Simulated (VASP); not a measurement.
A run of VASP 6.6.1 is set up as follows.

The input INCAR:

```
SYSTEM = Al2SiF2
  PREC = Accurate
  ENCUT = 600
  EDIFF = 1E-7
  ISMEAR = 0
  SIGMA = 0.15
  LREAL = .False.
  LASPH = .True.
  NELM = 120
  ALGO = Normal
  ISIF = 3
  LWAVE = .False.
  LCHARG = .False.
  GGA = PE
  IBRION = 2
  NSW = 36
  EDIFFG = -0.08
  GGA_COMPAT = .False.
  NELMIN = 4
```

The input KPOINTS:

```
regular mesh
0
Gamma
  4 4 4
  0 0 0
```

POSCAR

```
Al2SiF2
1.0
   -2.3284884400      2.3284884400      3.9235707200
    2.3284884400     -2.3284884400      3.9235707200
    2.3284884400      2.3284884400     -3.9235707200
Al Si F
2 1 2
Direct
    0.7500000000      0.2500000000      0.5000000000
    0.2500000000      0.7500000000      0.5000000000
    0.0000000000      0.0000000000      0.0000000000
    0.5000000000      0.0000000000      0.5000000000
    0.0000000000      0.5000000000      0.5000000000
```

Potentials or basis: VASP PAW PBE potentials, release 64 (Al, Si, F).

Run with:

```sh
$ cat potpaw_PBE.64/Al/POTCAR potpaw_PBE.64/Si/POTCAR potpaw_PBE.64/F/POTCAR > POTCAR
$ mpirun -np 1 vasp_std > vasp.out
```

**Question.** What does it give for the relaxed cell?

**Answer.** a = 5.605 Å, b = 5.605 Å, c = 5.605 Å, α = 136.04°, β = 136.04°, γ = 63.91°.

**Question.** Estimate the space group after relaxing (to 0.1 Å).

**Answer.** I4/mmm (No. 139).

**Question.** Predict the band gap on the k mesh.

**Answer.** Zero (bands 12 and 13 overlap by 0.98 eV).

**Question.** Estimate the relaxed volume.

**Answer.** 16.74 Å³/atom.

Step by step:
| step | energy change (eV) | largest force (eV/Å) | pressure (GPa) | volume (Å³) |
| --- | --- | --- | --- | --- |
| 1 | 0.0000 | 0.0000 | 2.31 | 85.09 |
| 2 | -0.0591 | 0.0000 | -0.27 | 88.13 |
| 3 | -0.0653 | 0.0000 | -1.50 | 89.99 |
| 4 | -0.1001 | 0.0000 | -1.50 | 88.93 |
| 5 | -0.1978 | 0.0000 | -0.54 | 85.56 |
| 6 | -0.1754 | 0.0000 | 5.07 | 78.02 |
| 7 | -0.2422 | 0.0000 | 1.44 | 82.29 |
| 8 | -0.2416 | 0.0000 | 2.04 | 81.49 |
| 9 | -0.2593 | 0.0000 | 1.42 | 82.26 |
| 10 | -0.2644 | 0.0000 | 0.84 | 82.97 |
| 11 | -0.2681 | 0.0000 | 0.29 | 83.72 |

Caveat: the k points lie up to 0.41 Å⁻¹ apart in the final cell, too coarse for converged energies and pressures of a metal.

Time and hardware: the PBE cell relaxation behind this (5 atoms in its input) needed 3.2 min of wall time on one MPI rank of Intel Xeon 8481C. The host was shared with other jobs.
